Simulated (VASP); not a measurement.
# SiC in VASP: further runs, part 2 of 2

VASP 6.6.1. Earlier steps stand in the parts before.

## (4) Single point, r2SCAN

Input file POSCAR:

```
SiC
1.0
    3.1620000000      0.0000000000      0.0000000000
   -1.5810000000      2.7383723268      0.0000000000
    0.0000000000      0.0000000000     28.0000000000
C Si
1 1
Direct
    0.3333333333      0.6666666667      0.5025535714
    0.6666666667      0.3333333333      0.4974464286
```

Input file INCAR.step1:

```
SYSTEM = SiC
PREC = Accurate
ENCUT = 580
ISMEAR = 0
SIGMA = 0.02
LREAL = .FALSE.
LASPH = .TRUE.
NELM = 120
LDIPOL = .TRUE.
IDIPOL = 3
DIPOL = 0.5 0.5 0.500
NBANDS = 11
GGA = PE
ALGO = Normal
EDIFF = 1E-5
LWAVE = .TRUE.
LCHARG = .FALSE.
GGA_COMPAT = .FALSE.
NELMDL = -8
```

Input file INCAR.step2:

```
SYSTEM = SiC
PREC = Accurate
ENCUT = 580
EDIFF = 1E-6
ISMEAR = 0
SIGMA = 0.02
LREAL = .FALSE.
LASPH = .TRUE.
NELM = 120
ALGO = Normal
ISIF = 2
LWAVE = .FALSE.
LCHARG = .FALSE.
LDIPOL = .TRUE.
IDIPOL = 3
DIPOL = 0.5 0.5 0.500
METAGGA = R2SCAN
LMIXTAU = .TRUE.
NBANDS = 11
ISTART = 1
GGA_COMPAT = .FALSE.
```

Input file KPOINTS:

```
Automatic mesh
0
G
  9 9 1
  0 0 0
```

Potentials or basis: VASP PAW PBE potentials, release 64 (C, Si).

Run with:

```bash
cat potpaw_PBE.64/C/POTCAR potpaw_PBE.64/Si/POTCAR > POTCAR
cp INCAR.step1 INCAR
mpirun -np 1 vasp_std > vasp.out
cp INCAR.step2 INCAR
mpirun -np 1 vasp_std > vasp.out
```

OUTCAR:

```text
SYSTEM = SiC
   PREC = Accurate
   ENCUT = 580
   EDIFF = 1E-6
   ISMEAR = 0
   LREAL = .FALSE.
   LASPH = .TRUE.
   NELM = 120
   ISIF = 2
   METAGGA = R2SCAN
   ISTART = 1

 ion  position               nearest neighbor table
   1  0.333  0.667  0.503-   2 1.83   2 1.83   2 1.83
   2  0.667  0.333  0.497-   1 1.83   1 1.83   1 1.83

  LATTYP: Found a hexagonal cell.
 ALAT       =     3.1620000000
 C/A-ratio  =     8.8551549652

  Lattice vectors:

 A1 = (   3.1620000000,   0.0000000000,   0.0000000000)
 A2 = (  -1.5810000000,   2.7383723268,   0.0000000000)
 A3 = (   0.0000000000,   0.0000000000,  28.0000000000)

Analysis of symmetry for initial positions (statically):
=====================================================================
 Subroutine PRICEL returns:
 Original cell was already a primitive cell.

 Routine SETGRP: Setting up the symmetry group for a
 hexagonal supercell.

 Subroutine GETGRP returns: Found  6 space group operations
 (whereof  6 operations were pure point group operations)
 out of a pool of 24 trial point group operations.

The static configuration has the point symmetry C_3v.

Analysis of symmetry for dynamics (positions and initial velocities):
=====================================================================
 Subroutine PRICEL returns:
 Original cell was already a primitive cell.

 Routine SETGRP: Setting up the symmetry group for a
 hexagonal supercell.

 Subroutine GETGRP returns: Found  6 space group operations
 (whereof  6 operations were pure point group operations)
 out of a pool of 24 trial point group operations.

The dynamic configuration has the point symmetry C_3v.

 Subroutine INISYM returns: Found  6 space group operations
 (whereof  6 operations are pure point group operations),
 and found     1 'primitive' translations

----------------------------------------------------------------------------------------

[... 110 lines left out ...]
 non-spin polarized calculation
 Gauss-broadening in eV      SIGMA  =   0.02
  energy-cutoff  :      580.00
  volume of cell :      242.44
 maximum number of plane-waves:      7729
 NGX is ok and might be reduce to    28
   NGX = 13   NGY = 13   NGZ =109

 number of electron       8.0000000 magnetization

 dipolmoment           0.000000      0.000000      0.031859 electrons x Angstroem

 Free energy of the ion-electron system (eV)
  ---------------------------------------------------
  ext. energy  EPLUGINS =         0.00000000
  ---------------------------------------------------
  free energy    TOTEN  =       -18.05152781 eV

  energy without entropy =      -18.05152781  energy(sigma->0) =      -18.05152781

 E-fermi :  -3.9557     XC(G=0):  -1.5214

 val. band max:       -4.0800949394   @ k =   0.3333   0.3333   0.0000
 cond. band min:      -1.5977553291   @ k =   0.3333   0.3333   0.0000
 fundamental gap:      2.4823396104
 Fermi energy:        -3.9557223784

 k-point     1 :       0.0000    0.0000    0.0000
  band No.  band energies     occupation
      1     -18.2496      2.00000
      2      -7.8788      2.00000
      3      -5.5011      2.00000
      4      -5.5011      2.00000
      5      -0.9404      0.00000
      6       0.9109      0.00000
      7       1.2201      0.00000
      8       1.6198      0.00000
      9       1.7512      0.00000
     10       2.3166      0.00000
     11       2.7310      0.00000
[... 141 lines left out ...]
 k-point    12 :       0.3333    0.3333    0.0000
  band No.  band energies     occupation
      1     -14.8721      2.00000
      2     -11.5661      2.00000
      3      -9.7311      2.00000
      4      -4.0801      2.00000
      5      -1.5978      0.00000
      6       2.9831      0.00000
      7       3.5563      0.00000
      8       5.3425      0.00000
      9       6.5223      0.00000
     10       7.4814      0.00000
     11       7.4839      0.00000

------------------------ aborting loop because EDIFF is reached ----------------------------------------

 vacuum level on the upper side and lower side of the slab       (xc-potential included)         0.325        -0.329

  FORCE on cell =-STRESS in cart. coord.  units (eV):
  Direction    XX          YY          ZZ          XY          YZ          ZX
  --------------------------------------------------------------------------------------
  -------------------------------------------------------------------------------------
  Total       -3.2294506     -3.2294506     -0.1495562      0.0000000     -0.0000000      0.0000000
  in kB      -21.3415931    -21.3415931     -0.9883317      0.0000000     -0.0000000      0.0000000
  external PRESSURE =     -14.5571726 kB  Pullay stress =       0.0000000 kB

 VOLUME and BASIS-vectors are now :
 -----------------------------------------------------------------------------
  energy-cutoff  :      580.00
  volume of cell :      242.44
      direct lattice vectors                 reciprocal lattice vectors
     3.162000000  0.000000000  0.000000000     0.316255534  0.182590218  0.000000000
    -1.581000000  2.738372327  0.000000000     0.000000000  0.365180436  0.000000000
     0.000000000  0.000000000 28.000000000     0.000000000  0.000000000  0.035714286

 POSITION                                       TOTAL-FORCE (eV/Angst)
 -----------------------------------------------------------------------------------
     -0.00000      1.82558     14.07150         0.000000     -0.000000     -0.924160
      1.58100      0.91279     13.92850        -0.000000      0.000000      0.924160
 -----------------------------------------------------------------------------------
    total drift:                               -0.000000      0.000000     -0.000020

  FREE ENERGIE OF THE ION-ELECTRON SYSTEM (eV)
  ---------------------------------------------------
  free  energy   TOTEN  =       -18.0515278123 eV

  energy  without entropy=      -18.0515278123  energy(sigma->0) =      -18.05152781

 vacuum level on the upper side and lower side of the slab         1.480         0.814
```

OUTCAR.step1:

```text
SYSTEM = SiC
   PREC = Accurate
   ENCUT = 580
   ISMEAR = 0
   LREAL = .FALSE.
   LASPH = .TRUE.
   NELM = 120
   GGA = PE
[... 379 lines left out ...]
     -0.00000      1.82558     14.07150        -0.000000     -0.000000     -0.829274
      1.58100      0.91279     13.92850         0.000000      0.000000      0.829274
 -----------------------------------------------------------------------------------
    total drift:                                0.000000     -0.000000     -0.000037

  FREE ENERGIE OF THE ION-ELECTRON SYSTEM (eV)
  ---------------------------------------------------
  free  energy   TOTEN  =       -13.9435401137 eV

  energy  without entropy=      -13.9435401137  energy(sigma->0) =      -13.94354011

 vacuum level on the upper side and lower side of the slab         1.467         0.821
```

It took 3 min on 1 thread of Intel Xeon 6975P-C (Granite Rapids), shared host; peak memory 0.45 GiB.

What came out:

```
Free energy            : -18.0515 eV
Largest force          : 0.924 eV/Å
Band gap on the k mesh : 2.48 eV
```

Forces on the atoms (eV/Å):
```
C    0.000  0.000 -0.924
Si   0.000  0.000  0.924
```

Caveat: the PAW data sets were made with another functional, which shifts forces and pressure a little.

## (5) Single point, r2SCAN

Input file POSCAR:

```
SiC
1.0
    3.1620000000      0.0000000000      0.0000000000
   -1.5810000000      2.7383723268      0.0000000000
    0.0000000000      0.0000000000     28.0000000000
C Si
1 1
Direct
    0.3333333333      0.6666666667      0.5076607143
    0.6666666667      0.3333333333      0.4923392857
```

Input file INCAR.step1:

```
SYSTEM = SiC
ALGO = Normal
DIPOL = 0.5 0.5 0.500
EDIFF = 1E-5
ENCUT = 580
GGA = PE
GGA_COMPAT = .False.
IDIPOL = 3
ISMEAR = 0
LASPH = .True.
LCHARG = .False.
LDIPOL = .True.
LREAL = .False.
LWAVE = .True.
NBANDS = 11
NELM = 120
NELMDL = -8
PREC = Accurate
SIGMA = 0.02
```

Input file INCAR.step2:

```
SYSTEM = SiC
ALGO = Normal
DIPOL = 0.5 0.5 0.500
EDIFF = 1E-6
ENCUT = 580
GGA_COMPAT = .False.
IDIPOL = 3
ISIF = 2
ISMEAR = 0
ISTART = 1
LASPH = .True.
LCHARG = .False.
LDIPOL = .True.
LMIXTAU = .True.
LREAL = .False.
LWAVE = .False.
METAGGA = R2SCAN
NBANDS = 11
NELM = 120
PREC = Accurate
SIGMA = 0.02
```

Input file KPOINTS:

```
k-points
0
Gamma
  9 9 1
  0 0 0
```

Run with:

```bash
cat potpaw_PBE.64/C/POTCAR potpaw_PBE.64/Si/POTCAR > POTCAR
cp INCAR.step1 INCAR
mpirun -np 1 vasp_std > vasp.out
cp INCAR.step2 INCAR
mpirun -np 1 vasp_std > vasp.out
```

Run time: 2.7 min. Hardware: 1 thread of Intel Xeon 6975P-C (Granite Rapids), shared host; peak memory 0.45 GiB.

Results (log left out):

- Free energy: -17.5280 eV
- Largest force: 2.750 eV/Å
- Band gap on the k mesh: 1.77 eV

Forces in eV/Å, atoms in the order of the input:
```
C    0.000  0.000 -2.750
Si   0.000  0.000  2.750
```

Levels at points of the mesh, in eV from the valence-band top:
```csv
k point,band 2,band 3,band 4,band 5,band 6,band 7
"(0.00, 0.00, 0.00)",-3.95,-0.90,-0.90,2.39,4.66,5.10
```

Caveat: the PAW data sets were made with another functional, which shifts forces and pressure a little.

## (6) Summary

```tsv
cell	gap on the mesh (eV)	largest force (eV/Å)
as given, atomic positions A	1.45	3.76
as given, atomic positions B	0.09	6.10
as given, atomic positions C	2.48	0.92
as given, atomic positions D	1.77	2.75
```

Alike in all rows: task single point; level r2SCAN; potentials or basis VASP PAW PBE potentials, release 64 (C, Si); no spin polarisation; k mesh 9 × 9 × 1; cutoff (eV) 580; smearing gaussian 0.02 eV.

Caveats: the PAW data sets were made with another functional, which shifts forces and pressure a little; semilocal functionals underestimate gaps, and a narrow one can read as zero (at least some runs).

Absolute energies hang on the potentials; compare differences alone.
